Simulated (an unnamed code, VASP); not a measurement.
**One calculation of MgSe, two programs**

```
Mg Se
1.0
     4.19800    0.00000    0.00000
     0.00000    5.93686    0.00000
     0.00000    0.00000    4.19800
Mg Se
2 2
Direct
  0.00000 0.00000 0.00000
  0.50000 0.50000 0.49999
  0.50000 0.25000 0.00000
  0.00000 0.75000 0.49999
```

Alike in both runs: task single point; functional PBEsol; k mesh 4 × 4 × 4; occupations gaussian, width 0.1 eV; no spin polarisation.

```csv
,VASP,unnamed code
version,VASP 6.6.1,unnamed code
potentials or method,"VASP PAW PBE potentials, release 64 (Mg, Se)","scalar-relativistic, plane waves, PAW"
plane-wave cutoff (eV),600,420
valence electrons in the cell,16,52
```

|  | VASP | unnamed code | unnamed code less VASP |
| --- | --- | --- | --- |
| gap on the k mesh at the Fermi level (eV) | 2.52 | 2.52 | -0.003 |
| least direct gap on the mesh (eV) | 2.52 | 2.52 | -0.003 |

VASP's potentials were made for PBE, not for PBEsol, and the unnamed code warns of the same on its side. VASP's potentials hold 16 valence electrons a cell and the unnamed code's 52, so a difference there can come from the potentials and not from the codes. The unnamed code's warnings: structure snapped to symmetry.

Time and hardware:

|  | VASP | unnamed code |
| --- | --- | --- |
| wall time | not given | 0.5 s |
| run on | 1 core | 4 threads |
| processor | Intel Xeon 8259CL | AMD EPYC 9R45 (Zen 5) |
| launch command | `mpirun -np 1 vasp_std > vasp.out` | `dft run input.yaml --threads 4 --pin off --max-ram 10240MiB --backend cpu --events-out ev --progress --plain --runs-dir out` |

Each time is that of a single run on a shared host, so it is rough. A time includes anything else that the run computed. The unnamed code was a development build. These times show the scale of the cost.
